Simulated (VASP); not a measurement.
# Y2C (Cm) in VASP: single point with LDA

Aim: the single point of Y2C with LDA.

All numbers are computed with VASP 6.6.1; they aren't measurements. Logs are shortened: lines on timing, memory, paths and dates and some standing lists are left out, and cuts for length are marked.

**1. The cell of the first run**

It takes space group Cm (No. 8, monoclinic). Conventional cell: a = 6.278 Å, b = 3.625 Å, c = 6.343 Å, α = 90.00°, β = 109.26°, γ = 90.00°. Y (site symmetry m) has 3 C at 2.04 to 2.56 Å within 2.7 Å. Y (site symmetry m) has 3 C at 2.49 to 2.72 Å and 2 Y at 3.27 Å within 3.3 Å. C (site symmetry m) has 6 Y at 2.04 to 2.72 Å within 2.8 Å.

**2. Single point, LDA (shortest bond scaled by 0.82)**

INCAR reads:

```
  ALGO = Normal
  EDIFF = 1E-7
  ENCUT = 520
  ISIF = 2
  ISMEAR = -1
  LASPH = True
  LCHARG = True
  LELF = True
  LREAL = False
  LVHAR = True
  LWAVE = False
  NBANDS = 20
  NELM = 80
  PREC = Accurate
  SIGMA = 0.05
```

KPOINTS reads:

```
k-points
0
Gamma
  10 10 10
```

POSCAR reads:

```
Y2C
1.0
    1.8124150000      1.0463982881      5.9880000000
   -1.8124150000      1.0463982881      5.9880000000
    0.0000000000     -2.0927965763      5.9880000000
Y C
2 1
Direct
    0.2347163000      0.2347163000      0.3247163000
    0.7420700000      0.7420700000      0.7420700000
    0.0232137000      0.0232137000     -0.0667863000
```

Potentials or basis: VASP PAW LDA potentials, release 64 (Y_sv, C).

Command:

```sh
cat potpaw_LDA.64/Y_sv/POTCAR potpaw_LDA.64/C/POTCAR > POTCAR
mpirun -np 1 vasp_std > vasp.out
```

OUTCAR:

```text
EDIFF = 1E-7
   ENCUT = 520
   ISIF = 2
   ISMEAR = -1
   LASPH = True
   LREAL = False
   NELM = 80
   PREC = Accurate

 ion  position               nearest neighbor table
   1  0.235  0.235  0.325-   3 2.04   3 2.56   3 2.56   2 3.27   2 3.27   2 3.45   2 3.90   2 4.05
                             2 4.05
   2  0.742  0.742  0.742-   3 2.49   3 2.49   3 2.72   1 3.27   1 3.27   1 3.45   1 3.90   1 4.05
                             1 4.05
   3  0.023  0.023  0.933-   1 2.04   2 2.49   2 2.49   1 2.56   1 2.56   2 2.72

  LATTYP: Found a trigonal (rhomboedric) cell.
 ALAT       =     6.3431807092
 COS(alpha) =     0.8367207025

  Lattice vectors:

 A1 = (   1.8124150000,   1.0463982881,   5.9880000000)
 A2 = (  -1.8124150000,   1.0463982881,   5.9880000000)
 A3 = (   0.0000000000,  -2.0927965763,   5.9880000000)

Analysis of symmetry for initial positions (statically):
=====================================================================
 Subroutine PRICEL returns:
 Original cell was already a primitive cell.

 Routine SETGRP: Setting up the symmetry group for a
 trigonal (rhombohedral) supercell.

 Subroutine GETGRP returns: Found  2 space group operations
 (whereof  2 operations were pure point group operations)
 out of a pool of 12 trial point group operations.

The static configuration has the point symmetry C_1h.

Analysis of symmetry for dynamics (positions and initial velocities):
=====================================================================
 Subroutine PRICEL returns:
 Original cell was already a primitive cell.

 Routine SETGRP: Setting up the symmetry group for a
 trigonal (rhombohedral) supercell.

 Subroutine GETGRP returns: Found  2 space group operations
 (whereof  2 operations were pure point group operations)
 out of a pool of 12 trial point group operations.

The dynamic configuration has the point symmetry C_1h.

 Subroutine INISYM returns: Found  2 space group operations
 (whereof  2 operations are pure point group operations),
 and found     1 'primitive' translations

----------------------------------------------------------------------------------------

                                     Primitive cell

  volume of cell :      68.1377

  direct lattice vectors                    reciprocal lattice vectors
     1.812415000  1.046398288  5.988000000     0.275875007  0.159276509  0.055666889
    -1.812415000  1.046398288  5.988000000    -0.275875007  0.159276509  0.055666889
     0.000000000 -2.092796576  5.988000000     0.000000000 -0.318553019  0.055666889

  length of vectors
     6.343180709  6.343180709  6.343180709     0.323380315  0.323380315  0.323380315

  position of ions in fractional coordinates (direct lattice)
     0.234716300  0.234716300  0.324716300
     0.742070000  0.742070000  0.742070000
     0.023213700  0.023213700  0.933213700

  ion indices of the primitive-cell ions
   primitive index   ion index
                 1           1
                 2           2
                 3           3

----------------------------------------------------------------------------------------

 KPOINTS: k-points

Automatic generation of k-mesh.
 Grid dimensions read from file:
 generate k-points for:   10   10   10

 Generating k-lattice:

  Cartesian coordinates                     Fractional coordinates (reciprocal lattice)
     0.027587501  0.015927651  0.005566689     0.100000000 -0.000000000  0.000000000
    -0.027587501  0.015927651  0.005566689    -0.000000000  0.100000000  0.000000000
     0.000000000 -0.031855302  0.005566689     0.000000000  0.000000000  0.100000000

  Length of vectors
     0.032338032  0.032338032  0.032338032

  Shift w.r.t. Gamma in fractional coordinates (k-lattice)
     0.000000000  0.000000000  0.000000000

 Subroutine IBZKPT returns following result:
 ===========================================

 Found    282 irreducible k-points:

 Following reciprocal coordinates:
            Coordinates               Weight
  0.000000  0.000000  0.000000      1.000000
  0.100000 -0.000000  0.000000      4.000000
  0.000000  0.000000  0.100000      2.000000
  0.200000 -0.000000  0.000000      4.000000
  0.000000  0.000000  0.200000      2.000000
  0.300000 -0.000000  0.000000      4.000000
[... 16 lines left out ...]
  0.500000  0.100000  0.000000      4.000000
  0.500000 -0.000000 -0.100000      4.000000
 [... further k-points ...]
   k-points           NKPTS =    282   k-points in BZ     NKDIM =    282   number of bands    NBANDS=     20
   number of dos      NEDOS =    301   number of ions     NIONS =      3
   total plane-waves  NPLWV = 110592
   dimension x,y,z NGX =    48 NGY =   48 NGZ =   48
   dimension x,y,z NGXF=    96 NGYF=   96 NGZF=   96
   ions per type =               2   1
   NGX,Y,Z   is equivalent  to a cutoff of  12.58, 12.58, 12.58 a.u.
   NGXF,Y,Z  is equivalent  to a cutoff of  25.16, 25.16, 25.16 a.u.
 SYSTEM =  unknown system
   PREC   = accura    normal or accurate (medium, high low for compatibility)
   ISTART =      0    job   : 0-new  1-cont  2-samecut
   ICHARG =      2    charge: 1-file 2-atom 10-const
   ISPIN  =      1    spin polarized calculation?
   LNONCOLLINEAR =      F non collinear calculations
   LSORBIT =      F    spin-orbit coupling
   LASPH  =      T    aspherical Exc in radial PAW
   ENCUT  =  520.0 eV  38.22 Ry    6.18 a.u.  11.79 11.79 11.79*2*pi/ulx,y,z
   NELM   =     80;   NELMIN=  2; NELMDL= -5     # of ELM steps
   EDIFF  = 0.1E-06   stopping-criterion for ELM
   LREAL  =      F    real-space projection
   EDIFFG = 0.1E-05   stopping-criterion for IOM
   NSW    =      0    number of steps for IOM
   IBRION =     -1    ionic relax: 0-MD 1-quasi-New 2-CG
   NFREE  =      0    steps in history (QN), initial steepest desc. (CG)
   ISIF   =      2    stress and relaxation
   ISYM   =      2    0-nonsym 1-usesym 2-fastsym
   POTIM  = 0.5000    time-step for ionic-motion
   TEBEG  =    0.0;   TEEND  =   0.0 temperature during run
   PSTRESS=    0.0 pullay stress
   NELECT =      26.0000    total number of electrons
   NUPDOWN=      -1.0000    fix difference up-down
   EMIN   =  10.00;   EMAX   =-10.00  energy-range for DOS
   EFERMI =   0.00;   METHOD = LEGACY
   ISMEAR =    -1;   SIGMA  =   0.05  broadening in eV -4-tet -1-fermi 0-gaus
   EFERMI_NEDOS =   21; number of points for ismear=-14 and -15
   IALGO  =     38    algorithm
   IMIX   =      4    mixing-type and parameters
     AMIX     =   0.40;   BMIX     =  1.00
     AMIX_MAG =   1.60;   BMIX_MAG =  1.00
  volume/ion in A,a.u.               =      22.71       153.27
  Fermi-wavevector in a.u.,A,eV,Ry     =   1.187417  2.243893 19.183669  1.409960
  Thomas-Fermi vector in A             =   2.323569
   LORBIT       =      0    0 simple, 1 ext, 2 COOP (PROOUT), +10 PAW based schemes
   GGA     = CA    functional components
   LHFCALC =     F    Hartree Fock is set to
   AEXX    =    0.0000 exact exchange contribution
   IVDW    =     0    specifies the selected vdW correction
   LEPSILON=     F    determine dielectric tensor
   LRPA    =     F    only Hartree local field effects (RPA)
 non-spin polarized calculation
  energy-cutoff  :      520.00
  volume of cell :       68.14
 maximum number of plane-waves:      1853
   NGX = 23   NGY = 23   NGZ = 23

 number of electron      26.0000001 magnetization

 Free energy of the ion-electron system (eV)
  ---------------------------------------------------
  ext. energy  EPLUGINS =         0.00000000
  ---------------------------------------------------
  free energy    TOTEN  =       -24.29322740 eV

  energy without entropy =      -24.26906771  energy(sigma->0) =      -24.28114756

 E-fermi :   3.1886     XC(G=0): -10.0383

 val. band max:        3.1877426155   @ k =   0.3000  -0.1000  -0.4000
 cond. band min:       3.1953889832   @ k =   0.3000   0.1000  -0.3000
 fundamental gap:      0.0076463677
 Fermi energy:         3.1886202857

 k-point     1 :       0.0000    0.0000    0.0000
  band No.  band energies     occupation
      1     -38.9107      2.00000
      2     -38.1178      2.00000
      3     -19.2732      2.00000
      4     -18.8654      2.00000
      5     -18.8484      2.00000
      6     -18.3478      2.00000
[... 12 lines left out ...]
     19       7.4179      0.00000
     20       8.5370      0.00000

 k-point     2 :       0.1000   -0.0000    0.0000
  band No.  band energies     occupation
      1     -38.9064      2.00000
      2     -38.1138      2.00000
      3     -19.2588      2.00000
      4     -18.9003      2.00000
      5     -18.8710      2.00000
      6     -18.3537      2.00000
[... 12 lines left out ...]
     19       7.7598      0.00000
     20       8.2989      0.00000

 k-point     3 :       0.0000    0.0000    0.1000
  band No.  band energies     occupation
      1     -38.9065      2.00000
      2     -38.1135      2.00000
      3     -19.2599      2.00000
      4     -18.9092      2.00000
      5     -18.8586      2.00000
      6     -18.3618      2.00000
[... 12 lines left out ...]
     19       7.3498      0.00000
     20       8.5910      0.00000

 k-point     4 :       0.2000   -0.0000    0.0000
  band No.  band energies     occupation
      1     -38.8953      2.00000
      2     -38.1033      2.00000
      3     -19.2250      2.00000
      4     -19.0126      2.00000
      5     -18.9005      2.00000
      6     -18.3872      2.00000
[... 12 lines left out ...]
     19       8.0171      0.00000
     20       8.2618      0.00000

 k-point     5 :       0.0000    0.0000    0.2000
  band No.  band energies     occupation
      1     -38.8958      2.00000
      2     -38.1023      2.00000
      3     -19.2268      2.00000
      4     -19.0207      2.00000
      5     -18.8851      2.00000
      6     -18.4283      2.00000
[... 12 lines left out ...]
     19       7.4234      0.00000
     20       8.4412      0.00000

 k-point     6 :       0.3000   -0.0000    0.0000
  band No.  band energies     occupation
      1     -38.8816      2.00000
      2     -38.0903      2.00000
      3     -19.2253      2.00000
      4     -19.1044      2.00000
      5     -18.9357      2.00000
      6     -18.4800      2.00000
[... 12 lines left out ...]
     19       8.0854      0.00000
     20       8.1559      0.00000

 k-point     7 :      -0.0000   -0.0000    0.3000
  band No.  band energies     occupation
      1     -38.8825      2.00000
      2     -38.0885      2.00000
      3     -19.2054      2.00000
      4     -19.1387      2.00000
      5     -18.9177      2.00000
      6     -18.5488      2.00000
[... 12 lines left out ...]
     19       7.7428      0.00000
     20       8.0926      0.00000
[... 277 lines left out ...]
 k-point    20 :       0.4000    0.1000    0.0000
  band No.  band energies     occupation
      1     -38.8741      2.00000
      2     -38.0826      2.00000
      3     -19.2556      2.00000
      4     -19.1057      2.00000
      5     -18.9804      2.00000
      6     -18.5440      2.00000
[... 12 lines left out ...]
     19       7.8494      0.00000
     20       8.5272      0.00000

 k-point    21 :      -0.4000    0.0000   -0.1000
  band No.  band energies     occupation
      1     -38.8738      2.00000
      2     -38.0833      2.00000
      3     -19.2647      2.00000
      4     -19.0979      2.00000
      5     -18.9741      2.00000
      6     -18.5045      2.00000
[... 12 lines left out ...]
     19       8.1479      0.00000
     20       8.4968      0.00000

 k-point    22 :       0.1000    0.0000    0.4000
  band No.  band energies     occupation
      1     -38.8748      2.00000
      2     -38.0810      2.00000
      3     -19.2364      2.00000
      4     -19.1398      2.00000
      5     -18.9636      2.00000
      6     -18.5991      2.00000
[... 12 lines left out ...]
     19       7.8350      0.00000
     20       8.3568      0.00000

 k-point    23 :       0.5000    0.1000    0.0000
  band No.  band energies     occupation
      1     -38.8663      2.00000
      2     -38.0754      2.00000
      3     -19.3193      2.00000
      4     -19.0881      2.00000
      5     -19.0051      2.00000
      6     -18.5939      2.00000
[... 12 lines left out ...]
     19       8.0349      0.00000
     20       8.3098      0.00000

 k-point    24 :       0.5000   -0.0000   -0.1000
  band No.  band energies     occupation
      1     -38.8662      2.00000
      2     -38.0757      2.00000
      3     -19.3232      2.00000
      4     -19.0860      2.00000
      5     -19.0010      2.00000
      6     -18.5812      2.00000
[... 12 lines left out ...]
     19       8.0987      0.00000
     20       8.3301      0.00000

 [... further k-points ...]
[... 5 lines left out ...]
  --------------------------------------------------------------------------------------
  -------------------------------------------------------------------------------------
  Total       -2.1006668      1.7814937      1.8549619      0.0000000     -3.9062374      0.0000000
  in kB      -49.3946654     41.8896913     43.6172078      0.0000000    -91.8504956      0.0000000
  external PRESSURE =      12.0374112 kB  Pullay stress =       0.0000000 kB

 VOLUME and BASIS-vectors are now :
 -----------------------------------------------------------------------------
  energy-cutoff  :      520.00
  volume of cell :       68.14
      direct lattice vectors                 reciprocal lattice vectors
     1.812415000  1.046398288  5.988000000     0.275875007  0.159276509  0.055666889
    -1.812415000  1.046398288  5.988000000    -0.275875007  0.159276509  0.055666889
     0.000000000 -2.092796576  5.988000000     0.000000000 -0.318553019  0.055666889

 POSITION                                       TOTAL-FORCE (eV/Angst)
 -----------------------------------------------------------------------------------
      0.00000     -0.18835      4.75536         0.000000      3.497564     -2.386604
      0.00000     -0.00000     13.33055         0.000000     -0.233213     -0.138823
      0.00000     -1.90444      5.86609         0.000000     -3.264352      2.525427
 -----------------------------------------------------------------------------------
    total drift:                                0.000000     -0.000033      0.000071

  FREE ENERGIE OF THE ION-ELECTRON SYSTEM (eV)
  ---------------------------------------------------
  free  energy   TOTEN  =       -24.2932274028 eV

  energy  without entropy=      -24.2690677105  energy(sigma->0) =      -24.28114756
```

Wall time 9.7 min (1 thread of Intel Xeon 6975P-C (Granite Rapids), shared host); peak memory 0.56 GiB.

Results:

```
Free energy            : -24.2932 eV
Pressure               : 1.2 GPa
Largest force          : 4.234 eV/Å
Band gap on the k mesh : zero (bands 13 and 14 overlap by 0.42 eV)
```

Forces on the atoms (eV/Å):
```
Y    0.000  3.498 -2.387
Y    0.000 -0.233 -0.139
C    0.000 -3.264  2.525
```

Caveat: the cell differs from its parent crystal (shortest bond scaled by 0.82); forces of over 1 eV/Å act on the atoms, so gaps and moduli don't describe the material at rest.
